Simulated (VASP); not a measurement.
**La2O3: single point with PBE**

The system is La2O3.

```xyz
5
Lattice="3.9406 0.0000 0.0000 -1.9703 3.4126 0.0000 0.0000 0.0000 6.1879" Properties=species:S:1:pos:R:3 pbc="T T T"
La    1.9703    1.1375    4.6572
La    0.0000    2.2751    1.5307
O     1.9703    1.1375    2.1948
O     0.0000    2.2751    3.9931
O     0.0000    0.0000    0.0000
```

| Item | Value |
| --- | --- |
| Program | VASP 6.6.1 |
| Task | single point |
| Functional | PBE |
| Potentials or basis | VASP PAW PBE potentials, release 64 (La, O) |
| Cutoff | 600 eV |
| k mesh | 2 × 2 × 2, shifted |
| Occupations | gaussian, width 0.01 eV |
| Spin | no spin polarisation |

The pressure is -0.7 GPa. The largest force is 0.056 eV/Å and the band gap on the k mesh is 4.05 eV (least direct gap 4.13 eV).

Forces in eV/Å, atoms in the order of the input:
```
La   0.000  0.000 -0.029
La   0.000  0.000  0.029
O    0.000  0.000 -0.056
O    0.000  0.000  0.056
O    0.000  0.000  0.000
```

Stress tensor (GPa, compression positive):
```
-0.88  0.00  0.00
 0.00 -0.88  0.00
 0.00  0.00 -0.48
```

Levels at points of the mesh, in eV from the valence-band top:
| k point | band 18 | band 19 | band 20 | band 21 | band 22 | band 23 |
| --- | --- | --- | --- | --- | --- | --- |
| (0.12, 0.12, 0.12) | -0.52 | -0.32 | -0.07 | 4.39 | 4.75 | 5.00 |

Wall time 2 min on 1 thread of Intel(R) Xeon(R) Processor (Emerald Rapids), on a shared host, peak memory 0.31 GiB.

Caveat: spin-orbit coupling is left out, which moves the levels of the heavy elements; a shifted mesh leaves out Γ, where band edges can lie. A k mesh can miss the band edges.
